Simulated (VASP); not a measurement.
# Se (P6/mmm) in VASP: further runs, part 2 of 2

VASP 6.6.1. Earlier steps stand in the parts before.

### Step 3. Single point, PBE

This run uses another cell than the first one, of 25.52 Å³/atom.

The input, INCAR:

```
  PREC = Accurate
  ENCUT = 500
  EDIFF = 1E-6
  ISMEAR = 0
  SIGMA = 0.1
  LREAL = F
  LASPH = T
  NELM = 120
  ALGO = Normal
  ISIF = 2
  LWAVE = F
  LCHARG = F
  GGA = PE
  NBANDS = 27
  GGA_COMPAT = F
```

The input, KPOINTS:

```
regular mesh
0
Gamma
  6 6 10
```

The input, POSCAR:

```
Se
1.0
    7.0783631942      0.0000000000      0.0000000000
   -3.5391815971      6.1300423434      0.0000000000
    0.0000000000      0.0000000000      3.5282025674
Se
6
Direct
    0.0000000000      0.0000000000      0.0000000000
    0.5000000000      0.0000000000      0.5000000000
    0.5000000000      0.5000000000      0.5000000000
    0.0000000000      0.5000000000      0.5000000000
    0.3333333333      0.6666666667      0.0000000000
    0.6666666667      0.3333333333      0.0000000000
```

Potentials or basis: VASP PAW PBE potentials, release 64 (Se).

Started as:

```sh
cat potpaw_PBE.64/Se/POTCAR > POTCAR
mpirun -np 1 vasp_std > vasp.out
```

OUTCAR:

```text
PREC = Accurate
   ENCUT = 500
   EDIFF = 1E-6
   ISMEAR = 0
   LREAL = F
   LASPH = T
   NELM = 120
   ISIF = 2
   GGA = PE

 ion  position               nearest neighbor table
   1  0.000  0.000  0.000-
   2  0.500  0.000  0.500-   5 2.70   6 2.70   5 2.70   6 2.70
   3  0.500  0.500  0.500-   5 2.70   6 2.70   5 2.70   6 2.70
   4  0.000  0.500  0.500-   5 2.70   6 2.70   5 2.70   6 2.70
   5  0.333  0.667  0.000-   4 2.70   4 2.70   2 2.70   2 2.70   3 2.70   3 2.70
   6  0.667  0.333  0.000-   4 2.70   4 2.70   2 2.70   2 2.70   3 2.70   3 2.70

  LATTYP: Found a hexagonal cell.
 ALAT       =     7.0783631942
 C/A-ratio  =     0.4984489310

  Lattice vectors:

 A1 = (   7.0783631942,   0.0000000000,   0.0000000000)
 A2 = (  -3.5391815971,   6.1300423434,   0.0000000000)
 A3 = (   0.0000000000,   0.0000000000,   3.5282025674)

Analysis of symmetry for initial positions (statically):
=====================================================================
 Subroutine PRICEL returns:
 Original cell was already a primitive cell.

 Routine SETGRP: Setting up the symmetry group for a
 hexagonal supercell.

 Subroutine GETGRP returns: Found 24 space group operations
 (whereof 24 operations were pure point group operations)
 out of a pool of 24 trial point group operations.

The static configuration has the point symmetry D_6h.

Analysis of symmetry for dynamics (positions and initial velocities):
=====================================================================
 Subroutine PRICEL returns:
 Original cell was already a primitive cell.

 Routine SETGRP: Setting up the symmetry group for a
 hexagonal supercell.

 Subroutine GETGRP returns: Found 24 space group operations
[... 123 lines left out ...]
   NUPDOWN=      -1.0000    fix difference up-down
   EMIN   =  10.00;   EMAX   =-10.00  energy-range for DOS
   EFERMI =   0.00;   METHOD = LEGACY
   ISMEAR =     0;   SIGMA  =   0.10  broadening in eV -4-tet -1-fermi 0-gaus
   EFERMI_NEDOS =   21; number of points for ismear=-14 and -15
   IALGO  =     38    algorithm
   IMIX   =      4    mixing-type and parameters
     AMIX     =   0.40;   BMIX     =  1.00
     AMIX_MAG =   1.60;   BMIX_MAG =  1.00
  volume/ion in A,a.u.               =      25.52       172.18
  Fermi-wavevector in a.u.,A,eV,Ry     =   1.010475  1.909522 13.892370  1.021060
  Thomas-Fermi vector in A             =   2.143467
   LORBIT       =      0    0 simple, 1 ext, 2 COOP (PROOUT), +10 PAW based schemes
   GGA     = PE    functional components
   LHFCALC =     F    Hartree Fock is set to
   AEXX    =    0.0000 exact exchange contribution
   IVDW    =     0    specifies the selected vdW correction
   LEPSILON=     F    determine dielectric tensor
   LRPA    =     F    only Hartree local field effects (RPA)
 non-spin polarized calculation
 Gauss-broadening in eV      SIGMA  =   0.10
  energy-cutoff  :      500.00
  volume of cell :      153.09
 maximum number of plane-waves:      3955
 NGX is ok and might be reduce to    54
   NGX = 25   NGY = 25   NGZ = 13

 number of electron      35.9999996 magnetization

 Free energy of the ion-electron system (eV)
  ---------------------------------------------------
  ext. energy  EPLUGINS =         0.00000000
  ---------------------------------------------------
  free energy    TOTEN  =       -17.40993666 eV

  energy without entropy =      -17.37859268  energy(sigma->0) =      -17.39426467

 E-fermi :   2.9205     XC(G=0):  -9.2992

 val. band max:        2.9155304552   @ k =   0.5000  -0.0000   0.3000
 cond. band min:       2.9261968975   @ k =   0.1667  -0.0000   0.5000
 fundamental gap:      0.0106664423
 Fermi energy:         2.9205196154

 k-point     1 :       0.0000    0.0000    0.0000
  band No.  band energies     occupation
      1     -13.2351      2.00000
      2     -11.3771      2.00000
      3     -10.1628      2.00000
      4     -10.1628      2.00000
      5      -8.5618      2.00000
      6      -6.7005      2.00000
[... 709 lines left out ...]
     26      10.3972      0.00000
     27      10.5184      0.00000

 [... further k-points ...]
[... 5 lines left out ...]
  --------------------------------------------------------------------------------------
  -------------------------------------------------------------------------------------
  Total        0.0642391      0.0642391      0.0303803      0.0000000     -0.0000000      0.0000000
  in kB        0.6722956      0.6722956      0.3179452      0.0000000     -0.0000000      0.0000000
  external PRESSURE =       0.5541788 kB  Pullay stress =       0.0000000 kB

 VOLUME and BASIS-vectors are now :
 -----------------------------------------------------------------------------
  energy-cutoff  :      500.00
  volume of cell :      153.09
      direct lattice vectors                 reciprocal lattice vectors
     7.078363194  0.000000000  0.000000000     0.141275599  0.081565505  0.000000000
    -3.539181597  6.130042343  0.000000000     0.000000000  0.163131010  0.000000000
     0.000000000  0.000000000  3.528202567     0.000000000  0.000000000  0.283430438

 POSITION                                       TOTAL-FORCE (eV/Angst)
 -----------------------------------------------------------------------------------
      0.00000      0.00000      0.00000         0.000000      0.000000      0.000000
      3.53918      0.00000      1.76410         0.000000      0.000000      0.000000
      1.76959      3.06502      1.76410         0.000000      0.000000      0.000000
     -1.76959      3.06502      1.76410         0.000000      0.000000      0.000000
     -0.00000      4.08669      0.00000        -0.000000      0.000000      0.000000
      3.53918      2.04335      0.00000         0.000000     -0.000000     -0.000000
 -----------------------------------------------------------------------------------
    total drift:                                0.000000      0.000000      0.000000

  FREE ENERGIE OF THE ION-ELECTRON SYSTEM (eV)
  ---------------------------------------------------
  free  energy   TOTEN  =       -17.4099366557 eV

  energy  without entropy=      -17.3785926780  energy(sigma->0) =      -17.39426467
```

Run time: 5.5 min. Hardware: 1 thread of Intel Xeon 8259CL, shared host; peak memory 0.32 GiB.

Results:

| Item | Value |
| --- | --- |
| Free energy | -17.4099 eV |
| Pressure | 0.1 GPa |
| Band gap on the k mesh | zero (bands 18 and 19 overlap by 0.65 eV) |
